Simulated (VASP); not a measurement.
# SiRu (Pm-3m) in VASP: notebook, part 3 of 3

VASP 6.6.1. Earlier steps stand in the parts before.

### Step 5. Single point, PBEsol

This run uses another cell than the first one, of 12.77 Å³/atom.

Input file INCAR:

```
PREC = Accurate ; ENCUT = 500
EDIFF = 1E-6 ; ISMEAR = -1
SIGMA = 0.02 ; LREAL = F
LASPH = T ; NELM = 120
ALGO = Normal ; ISIF = 2
LWAVE = F ; LCHARG = T
GGA = PS ; LELF = T
LVHAR = T ; NBANDS = 16
GGA_COMPAT = F
```

Input file KPOINTS:

```
Automatic mesh
0
Gamma
  14 14 14
```

Input file POSCAR:

```
SiRu
1.0
    2.9449984634      0.0000000000      0.0000000000
    0.0000000000      2.9449984634      0.0000000000
    0.0000000000      0.0000000000      2.9449984634
Ru Si
1 1
Direct
    0.0000000000      0.0000000000      0.0000000000
    0.5000000000      0.5000000000      0.5000000000
```

Potentials or basis: VASP PAW PBE potentials, release 64 (Ru_pv, Si).

The run is started by

```
cat potpaw_PBE.64/Ru_pv/POTCAR potpaw_PBE.64/Si/POTCAR > POTCAR
mpirun -np 1 vasp_std > vasp.out
```

OUTCAR:

```text
PREC = Accurate
   ENCUT = 500
   EDIFF = 1E-6
   ISMEAR = -1
   LREAL = F
   LASPH = T
   NELM = 120
   ISIF = 2
   GGA = PS

 ion  position               nearest neighbor table
   1  0.000  0.000  0.000-   2 2.55   2 2.55   2 2.55   2 2.55   2 2.55   2 2.55   2 2.55   2 2.55

   2  0.500  0.500  0.500-   1 2.55   1 2.55   1 2.55   1 2.55   1 2.55   1 2.55   1 2.55   1 2.55

  LATTYP: Found a simple cubic cell.
 ALAT       =     2.9449984634

[... 642 lines left out ...]

 [... further k-points ...]

------------------------ aborting loop because EDIFF is reached ----------------------------------------

  FORCE on cell =-STRESS in cart. coord.  units (eV):
  Direction    XX          YY          ZZ          XY          YZ          ZX
  --------------------------------------------------------------------------------------
  -------------------------------------------------------------------------------------
  Total       -1.4466280     -1.4466280     -1.4466280     -0.0000000      0.0000000     -0.0000000
  in kB      -90.7428144    -90.7428144    -90.7428144     -0.0000000      0.0000000     -0.0000000
  external PRESSURE =     -90.7428144 kB  Pullay stress =       0.0000000 kB

 VOLUME and BASIS-vectors are now :
 -----------------------------------------------------------------------------
  energy-cutoff  :      500.00
  volume of cell :       25.54
      direct lattice vectors                 reciprocal lattice vectors
     2.944998463  0.000000000  0.000000000     0.339558751  0.000000000  0.000000000
     0.000000000  2.944998463  0.000000000     0.000000000  0.339558751  0.000000000
     0.000000000  0.000000000  2.944998463     0.000000000  0.000000000  0.339558751

 POSITION                                       TOTAL-FORCE (eV/Angst)
 -----------------------------------------------------------------------------------
      0.00000      0.00000      0.00000         0.000000      0.000000      0.000000
      1.47250      1.47250      1.47250         0.000000      0.000000      0.000000
 -----------------------------------------------------------------------------------
    total drift:                               -0.000000      0.000000      0.000000

  FREE ENERGIE OF THE ION-ELECTRON SYSTEM (eV)
  ---------------------------------------------------
  free  energy   TOTEN  =       -17.3232505274 eV

  energy  without entropy=      -17.3229169057  energy(sigma->0) =      -17.32308372
```

OSZICAR:

```text
N       E                     dE             d eps       ncg     rms          rms(c)
DAV:   1     0.117798254620E+03    0.11780E+03   -0.97963E+03  3872   0.107E+03
DAV:   2    -0.161240349054E+02   -0.13392E+03   -0.12909E+03  4376   0.304E+02
DAV:   3    -0.181350088438E+02   -0.20110E+01   -0.20030E+01  4808   0.385E+01
DAV:   4    -0.181448903541E+02   -0.98815E-02   -0.98786E-02  4712   0.289E+00
DAV:   5    -0.181450141218E+02   -0.12377E-03   -0.12376E-03  5024   0.267E-01    0.167E+01
DAV:   6    -0.174825434100E+02    0.66247E+00   -0.33167E+00  4408   0.190E+01    0.380E+00
DAV:   7    -0.173481120303E+02    0.13443E+00   -0.36533E-01  4120   0.649E+00    0.362E+00
DAV:   8    -0.173234326409E+02    0.24679E-01   -0.54318E-02  4376   0.169E+00    0.358E-01
DAV:   9    -0.173232991876E+02    0.13345E-03   -0.79809E-04  4840   0.199E-01    0.263E-01
DAV:  10    -0.173232630599E+02    0.36128E-04   -0.22996E-04  4144   0.165E-01    0.412E-02
DAV:  11    -0.173232510041E+02    0.12056E-04   -0.27668E-05  4504   0.573E-02    0.130E-02
DAV:  12    -0.173232505274E+02    0.47671E-06   -0.32123E-07  3048   0.491E-03
   1 F= -.17323251E+02 E0= -.17323084E+02  d E =-.333622E-03
```

stdout:

```text
POSCAR found type information on POSCAR RuSi
 POSCAR found :  2 types and       2 ions
 scaLAPACK will be used
 -----------------------------------------------------------------------------
|                                                                             |
|                                                                             |
|     You enforced a specific xc type in the INCAR file but a different       |
|     I HOPE YOU KNOW WHAT YOU ARE DOING!                                     |
|                                                                             |
 -----------------------------------------------------------------------------

 LDA part: xc-table for (Slater+PW92), standard interpolation
 POSCAR, INCAR and KPOINTS ok, starting setup
 FFT: planning ... GRIDC
 FFT: planning ... GRID_SOFT
 FFT: planning ... GRID
 WAVECAR not read
 entering main loop
```

Wall time 14 s (1 thread of Intel Xeon 6975P-C (Granite Rapids), shared host); peak memory 0.17 GiB.

What came out:

```yaml
Free_energy: -17.3233 eV
Pressure: -9.1 GPa
Band_gap_on_the_k_mesh: zero (bands 9 and 10 overlap by 0.90 eV)
```

Levels at points of the mesh, in eV from the Fermi level:
| k point | band 5 | band 6 | band 7 | band 8 | band 9 | band 10 | band 11 | band 12 | band 13 | band 14 |
| --- | --- | --- | --- | --- | --- | --- | --- | --- | --- | --- |
| (0.00, 0.00, 0.00) | -4.98 | -4.98 | -0.89 | -0.89 | -0.89 | 2.54 | 2.54 | 2.54 | 9.29 | 9.29 |
| (0.50, 0.00, 0.00) | -8.17 | -4.04 | -3.25 | -3.25 | -0.57 | 1.08 | 5.48 | 8.59 | 8.59 | 9.29 |
| (0.50, 0.50, 0.00) | -4.44 | -4.20 | -4.20 | -2.41 | -2.41 | 0.61 | 3.07 | 4.25 | 5.80 | 10.90 |
| (0.50, 0.50, 0.50) | -6.91 | -6.91 | -3.31 | 0.71 | 0.71 | 2.72 | 2.72 | 2.72 | 6.22 | 6.22 |

Caveat: the cell stands under tension; the PAW data sets were made with another functional, which shifts forces and pressure a little.

### Step 6. The runs side by side

```tsv
cell	gap on the mesh (eV)	pressure (GPa)
a = 2.857 Å, 2 atoms	none	17.7
a = 2.887 Å, 2 atoms	none	7.2
a = 2.916 Å, 2 atoms	none	-1.7
a = 2.945 Å, 2 atoms	none	-9.1
```

Alike in all rows: task single point; level PBEsol; potentials or basis VASP PAW PBE potentials, release 64 (Ru_pv, Si); no spin polarisation; k mesh 14 × 14 × 14; cutoff (eV) 500; smearing fermi-dirac 0.02 eV.

Caveats: the PAW data sets were made with another functional, which shifts forces and pressure a little; the cell stands under pressure (at least some runs); the cell stands under tension (at least some runs).

Total energies depend on the potentials used, so only differences within one code and one set of settings carry meaning.
